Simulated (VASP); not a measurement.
# CdC2 (I4/mmm) in VASP: notebook, part 2 of 2

VASP 6.6.1. Earlier steps stand in the parts before.

**3. Relaxation of cell and atoms, LDA**

File INCAR:

```
SYSTEM = CdC2
PREC = Accurate
ENCUT = 600
EDIFF = 1E-7
ISMEAR = 0
SIGMA = 0.01
LREAL = .False.
LASPH = .True.
NELM = 100
ALGO = Normal
ISIF = 3
LWAVE = .False.
LCHARG = .False.
IBRION = 2
NSW = 80
EDIFFG = -0.001
```

File KPOINTS:

```
regular mesh
0
Gamma
  8 8 8
  0 0 0
```

File POSCAR:

```
CdC2
1.0
   -2.0484868193      2.0484868193      2.6937737444
    2.0484868193     -2.0484868193      2.6937737444
    2.0484868193      2.0484868193     -2.6937737444
Cd C
1 2
Direct
    0.0000000000      0.0000000000      0.0000000000
    0.6148600862      0.6148600862      0.0000000000
    0.3851399138      0.3851399138      0.0000000000
```

Potentials or basis: VASP PAW LDA potentials, release 64 (Cd, C).

The run is started by

```sh
$ cat potpaw_LDA.64/Cd/POTCAR potpaw_LDA.64/C/POTCAR > POTCAR
$ mpirun -np 1 vasp_std > vasp.out
```

OUTCAR:

```text
SYSTEM = CdC2
   PREC = Accurate
   ENCUT = 600
   EDIFF = 1E-7
   ISMEAR = 0
   LREAL = .False.
   LASPH = .True.
   NELM = 100
   ISIF = 3
   IBRION = 2
   NSW = 80
   EDIFFG = -0.001

 ion  position               nearest neighbor table
   1  0.000  0.000  0.000-   2 2.07   3 2.07
   2  0.615  0.615  0.000-   3 1.24   1 2.07
   3  0.385  0.385  0.000-   2 1.24   1 2.07

  LATTYP: Found a body centered tetragonal cell.
 ALAT       =     4.0969736386
 C/A-ratio  =     1.3150066278

  Lattice vectors:

 A1 = (  -2.0484868193,   2.0484868193,   2.6937737444)
 A2 = (   2.0484868193,  -2.0484868193,   2.6937737444)
 A3 = (   2.0484868193,   2.0484868193,  -2.6937737444)

Analysis of symmetry for initial positions (statically):
=====================================================================
 Subroutine PRICEL returns:
 Original cell was already a primitive cell.

 Routine SETGRP: Setting up the symmetry group for a
 body centered tetragonal supercell.

 Subroutine GETGRP returns: Found 16 space group operations
 (whereof 16 operations were pure point group operations)
 out of a pool of 16 trial point group operations.

The static configuration has the point symmetry D_4h.

Analysis of symmetry for dynamics (positions and initial velocities):
=====================================================================
 Subroutine PRICEL returns:
 Original cell was already a primitive cell.

 Routine SETGRP: Setting up the symmetry group for a
 body centered tetragonal supercell.

 Subroutine GETGRP returns: Found 16 space group operations
 (whereof 16 operations were pure point group operations)
 out of a pool of 16 trial point group operations.

The dynamic configuration has the point symmetry D_4h.

 Subroutine INISYM returns: Found 16 space group operations
 (whereof 16 operations are pure point group operations),
 and found     1 'primitive' translations

[... 144 lines left out ...]

  energy without entropy =      -18.22198304  energy(sigma->0) =      -18.22198304

------------------------ aborting loop because EDIFF is reached ----------------------------------------

  FORCE on cell =-STRESS in cart. coord.  units (eV):
  Direction    XX          YY          ZZ          XY          YZ          ZX
  --------------------------------------------------------------------------------------
  -------------------------------------------------------------------------------------
  Total        0.0032423      0.0032423      0.6838044      0.0000000      0.0000000      0.0000000
  in kB        0.1148868      0.1148868     24.2300912      0.0000000      0.0000000      0.0000000
  external PRESSURE =       8.1532883 kB  Pullay stress =       0.0000000 kB
[... 92 lines left out ...]
  FREE ENERGIE OF THE ION-ELECTRON SYSTEM (eV)
  ---------------------------------------------------
  free  energy   TOTEN  =       -18.2235442445 eV

  energy  without entropy=      -18.2235442445  energy(sigma->0) =      -18.22354424

[... ionic steps 4 to 19 ...]

--------------------------------------- Ionic step       20  -------------------------------------------

 number of electron      20.0000000 magnetization

------------------------ aborting loop because EDIFF is reached ----------------------------------------
[... 69 lines left out ...]
--------------------------------------- Ionic step       22  -------------------------------------------

 number of electron      20.0000000 magnetization

 Free energy of the ion-electron system (eV)
  ---------------------------------------------------
  ext. energy  EPLUGINS =         0.00000000
  ---------------------------------------------------
  free energy    TOTEN  =       -18.22409600 eV

  energy without entropy =      -18.22409600  energy(sigma->0) =      -18.22409600

 E-fermi :   0.8694     XC(G=0): -10.4688

 val. band max:        0.8049321507   @ k =  -0.2500   0.2500   0.2500
 cond. band min:       4.1000539490   @ k =   0.5000  -0.0000   0.0000
 fundamental gap:      3.2951217983
 Fermi energy:         0.8694334330

 k-point     1 :       0.0000    0.0000    0.0000
  band No.  band energies     occupation
      1     -12.5818      2.00000
      2      -7.3281      2.00000
      3      -6.4989      2.00000
      4      -6.4989      2.00000
      5      -6.2792      2.00000
      6      -6.2783      2.00000
      7      -3.2698      2.00000
      8      -2.6460      2.00000
      9      -0.4224      2.00000
     10      -0.4224      2.00000
     11       5.7122      0.00000
     12       5.7122      0.00000
     13       7.8236      0.00000
     14      10.4019      0.00000
[... 377 lines left out ...]
      1     -11.9971      2.00000
      2      -7.9085      2.00000
      3      -6.5519      2.00000
      4      -6.5409      2.00000
      5      -6.1834      2.00000
      6      -6.1533      2.00000
      7      -3.7332      2.00000
      8      -1.8357      2.00000
      9      -1.0435      2.00000
     10      -0.7866      2.00000
     11       4.7797      0.00000
     12       4.9811      0.00000
     13       6.4859      0.00000
     14       9.0497      0.00000

 [... further k-points ...]
[... 5 lines left out ...]
  --------------------------------------------------------------------------------------
  -------------------------------------------------------------------------------------
  Total        0.0019889      0.0019889      0.0004118      0.0000000     -0.0000000      0.0000000
  in kB        0.0707445      0.0707445      0.0146466      0.0000000     -0.0000000      0.0000000
  external PRESSURE =       0.0520452 kB  Pullay stress =       0.0000000 kB
[... 18 lines left out ...]
  FREE ENERGIE OF THE ION-ELECTRON SYSTEM (eV)
  ---------------------------------------------------
  free  energy   TOTEN  =       -18.2240960015 eV

  energy  without entropy=      -18.2240960015  energy(sigma->0) =      -18.22409600

 reached required accuracy - stopping structural energy minimisation
```

It took 2.2 min on 1 thread of Intel Xeon 6975P-C (Granite Rapids), shared host; peak memory 0.19 GiB.

What came out:

| Property | Result |
| --- | --- |
| Free energy | -18.2241 eV |
| Relaxed volume | 15.01 Å³/atom |
| Relaxed cell | a = 3.956 Å, b = 3.956 Å, c = 3.956 Å, α = 117.97°, β = 117.97°, γ = 93.55° |
| Space group after relaxing (to 0.05 Å) | I4/mmm (No. 139) |
| Energy gained by relaxing | 0.7 meV/atom |
| Ionic steps | 22 |
| Pressure after relaxing | 0.0 GPa |
| Band gap on the k mesh | 3.30 eV, indirect (least direct gap 3.86 eV) |

The path:
```
step  energy change (eV)  largest force (eV/Å)  pressure (GPa)  volume (Å³)
   1              0.0000                0.0589            0.82        45.22
   2              0.0018                0.3797           -1.82        45.72
   3             -0.0016                0.1853           -0.27        45.42
   4              0.0069                1.2521            0.58        45.48
   5             -0.0018                0.0114           -0.16        45.43
   6             -0.0018                0.0081           -0.17        45.43
   7             -0.0019                0.0070           -0.14        45.35
   8             -0.0021                0.0043           -0.03        45.14
   9             -0.0021                0.0033            0.01        45.05
  10             -0.0021                0.0031            0.02        45.04
  11             -0.0021                0.0521           -0.09        45.05
  12             -0.0021                0.0022            0.01        45.04
  13             -0.0021                0.0003           -0.02        45.05
  14             -0.0021                0.0015            0.00        45.04
  15             -0.0021                0.0014            0.00        45.04
  16             -0.0021                0.0018            0.01        45.04
  17             -0.0021                0.0018            0.00        45.04
  18             -0.0021                0.0016            0.01        45.04
  19             -0.0021                0.0017            0.00        45.04
  20             -0.0021                0.0147            0.03        45.04
  21             -0.0021                0.0015            0.01        45.04
  22             -0.0021                0.0008            0.01        45.04
```

Final structure:
```cif
data_structure
_symmetry_space_group_name_H-M 'P 1'
_symmetry_Int_Tables_number 1
_cell_length_a 3.9565
_cell_length_b 3.9565
_cell_length_c 3.9565
_cell_angle_alpha 117.971
_cell_angle_beta 117.971
_cell_angle_gamma 93.551
_cell_volume 45.04
loop_
_atom_site_label
_atom_site_type_symbol
_atom_site_fract_x
_atom_site_fract_y
_atom_site_fract_z
_atom_site_occupancy
Cd1 Cd 0.00000 0.00000 0.00000 1
C1 C 0.61433 0.61433 0.00000 1
C2 C 0.38567 0.38567 0.00000 1
```

Levels at points of the mesh, in eV from the valence-band top:
```csv
k point,band 7,band 8,band 9,band 10,band 11,band 12,band 13,band 14
"(0.00, 0.00, 0.00)",-4.07,-3.45,-1.23,-1.23,4.91,4.91,7.02,9.60
"(0.50, 0.00, 0.00)",-4.87,-2.66,-1.15,-0.77,3.30,4.17,6.01,7.53
"(0.50, 0.50, 0.00)",-4.59,-4.08,-2.63,-1.66,3.59,6.55,7.38,7.70
"(0.50, 0.50, 0.50)",-6.01,-2.79,-2.79,-1.59,4.06,7.07,7.17,7.17
```

**4. Single point, LDA**

This run uses another cell than the first one, of 12.52 Å³/atom, 0.830 times its volume.

File INCAR:

```
PREC = Accurate
ENCUT = 600
EDIFF = 1E-6
ISMEAR = 0
SIGMA = 0.1
LREAL = F
LASPH = T
NELM = 120
ALGO = Normal
ISIF = 2
LWAVE = F
LCHARG = T
LELF = T
LVHAR = T
NBANDS = 21
GGA_COMPAT = F
```

File KPOINTS:

```
Automatic mesh
0
Gamma
  8 8 8
```

File POSCAR:

```
CdC2
1.0
   -1.7833289526      1.7833289526      2.9521903650
    1.7833289526     -1.7833289526      2.9521903650
    1.7833289526      1.7833289526     -2.9521903650
Cd C
1 2
Direct
    0.0000000000      0.0000000000      0.0000000000
    0.5978927200      0.5978927200      0.0000000000
    0.4021072800      0.4021072800      0.0000000000
```

Potentials or basis: VASP PAW LDA potentials, release 64 (Cd_sv_GW, C).

The run is started by

```sh
$ cat potpaw_LDA.64/Cd_sv_GW/POTCAR potpaw_LDA.64/C/POTCAR > POTCAR
$ mpirun -np 1 vasp_std > vasp.out
```

Wall time 46 s (1 thread of Intel Xeon Platinum 8375C at 2.90GHz (Ice Lake), shared host); peak memory 0.2 GiB.

The run converged. Its results:

```yaml
Free_energy: -17.3363 eV
Pressure: 18.1 GPa
Largest_force: 11.084 eV/Å
Band_gap_on_the_k_mesh: 0.73 eV, indirect (least direct gap 1.11 eV)
```

Forces in eV/Å, atoms in the order of the input:
```
Cd    0.000   0.000   0.000
C     0.000   0.000  11.084
C     0.000   0.000 -11.084
```

Stress tensor (GPa, compression positive):
```
 7.30  0.00  0.00
 0.00  7.30  0.00
 0.00  0.00 39.85
```

Levels at points of the mesh, in eV from the valence-band top:
```
           k point  band 10  band 11  band 12  band 13  band 14  band 15  band 16  band 17  band 18  band 19
(0.00, 0.00, 0.00)    -7.93    -5.15    -3.00    -3.00    -2.81     4.84     4.84     5.81     8.52    10.56
(0.50, 0.00, 0.00)    -7.76    -6.21    -3.45    -1.97    -1.91     3.95     4.92     5.63     5.75     9.77
(0.50, 0.50, 0.00)    -7.41    -6.00    -4.53    -4.28    -2.86     2.71     4.04     7.11     8.45     9.65
(0.50, 0.50, 0.50)    -7.68    -7.18    -4.06    -4.06    -0.47     0.78     7.35     7.35     7.56    11.08
```

Caveat: forces of over 1 eV/Å act on the atoms, so gaps and moduli don't describe the material at rest. A k mesh can miss the band edges.

**5. Single point, LDA**

This run uses another cell than the first one, of 10.87 Å³/atom, 0.721 times its volume.

File INCAR:

```
SYSTEM = CdC2
ALGO     = Normal         ! electronic algorithm
EDIFF    = 1E-6           ! SCF threshold, eV
ENCUT    = 600            ! plane-wave cutoff, eV
GGA_COMPAT= .False.      
ISIF     = 2              ! what is computed and relaxed
ISMEAR   = 0              ! smearing method
LASPH    = .True.         ! aspherical terms in the spheres
LCHARG   = .True.         ! write CHGCAR
LELF     = .True.         ! ELF
LREAL    = .False.        ! projectors in reciprocal space
LVHAR    = .True.       
LWAVE    = .False.        ! write WAVECAR
NBANDS   = 21             ! bands
NELM     = 120            ! most SCF steps
PREC     = Accurate       ! precision mode
SIGMA    = 0.01           ! smearing width, eV
```

File KPOINTS:

```
k-points
0
Gamma
  8 8 8
  0 0 0
```

File POSCAR:

```
CdC2
1.0
   -1.7244246339      1.7244246339      2.7415439486
    1.7244246339     -1.7244246339      2.7415439486
    1.7244246339      1.7244246339     -2.7415439486
Cd C
1 2
Direct
    0.0000000000      0.0000000000      0.0000000000
    0.6129800340      0.6129800340      0.0000000000
    0.3870199660      0.3870199660      0.0000000000
```

The run is started by

```sh
$ cat potpaw_LDA.64/Cd_sv_GW/POTCAR potpaw_LDA.64/C/POTCAR > POTCAR
$ mpirun -np 1 vasp_std > vasp.out
```

Wall time 30 s (1 thread of Intel Xeon 6975P-C (Granite Rapids), shared host); peak memory 0.19 GiB.

It converged, with:

```yaml
Free_energy: -17.4611 eV
Pressure: 29.9 GPa
Largest_force: 0.074 eV/Å
Band_gap_on_the_k_mesh: 1.61 eV, indirect (least direct gap 2.58 eV)
```

Forces on the atoms (eV/Å):
```
Cd   0.000  0.000  0.000
C    0.000  0.000  0.074
C    0.000  0.000 -0.074
```

Stress tensor (GPa, compression positive):
```
29.66  0.00  0.00
 0.00 29.66  0.00
 0.00  0.00 30.53
```

Levels at points of the mesh, in eV from the valence-band top:
| k point | band 12 | band 13 | band 14 | band 15 | band 16 | band 17 |
| --- | --- | --- | --- | --- | --- | --- |
| (0.00, 0.00, 0.00) | -3.76 | -2.98 | -2.98 | 3.57 | 3.57 | 7.31 |
| (0.50, 0.00, 0.00) | -4.57 | -1.79 | -1.60 | 2.85 | 3.37 | 5.85 |
| (0.50, 0.50, 0.00) | -5.99 | -4.39 | -3.52 | 1.61 | 5.81 | 6.21 |
| (0.50, 0.50, 0.50) | -4.74 | -4.74 | -1.32 | 2.35 | 6.25 | 6.25 |

A k mesh can miss the band edges.

**6. Summary**

| task | potentials or basis | cell | cutoff (eV) | smearing | second run | gap on the mesh (eV) | pressure (GPa) | largest force (eV/Å) |
| --- | --- | --- | --- | --- | --- | --- | --- | --- |
| single point | VASP PAW LDA potentials, release 64 (Cd, C) | a = 3.957 Å, angles 117.6, 117.6, 94.2°, 3 atoms | 520 | gaussian 0.01 eV | - | 3.28 | 1.0 | 0.05 |
| relaxation of cell and atoms | VASP PAW LDA potentials, release 64 (Cd, C) | relaxed from a = 3.956 Å, angles 117.6, 117.6, 94.2°, 3 atoms | 600 | gaussian 0.01 eV | - | 3.30 | 0.0 | - |
| single point | VASP PAW LDA potentials, release 64 (Cd_sv_GW, C) | a = 3.883 Å, angles 125.3, 125.3, 81.0°, 3 atoms | 600 | gaussian 0.1 eV | valence_matched | 0.73 | 18.1 | 11.08 |
| single point | VASP PAW LDA potentials, release 64 (Cd_sv_GW, C) | a = 3.669 Å, angles 123.9, 123.9, 83.3°, 3 atoms | 600 | gaussian 0.01 eV | valence_matched | 1.61 | 29.9 | 0.07 |

Alike in all rows: level LDA; no spin polarisation; k mesh 8 × 8 × 8.

Caveats: forces of over 1 eV/Å act on the atoms, so gaps and moduli don't describe the material at rest (some runs).

Total energies depend on the potentials used, so only differences within one code and one set of settings carry meaning.
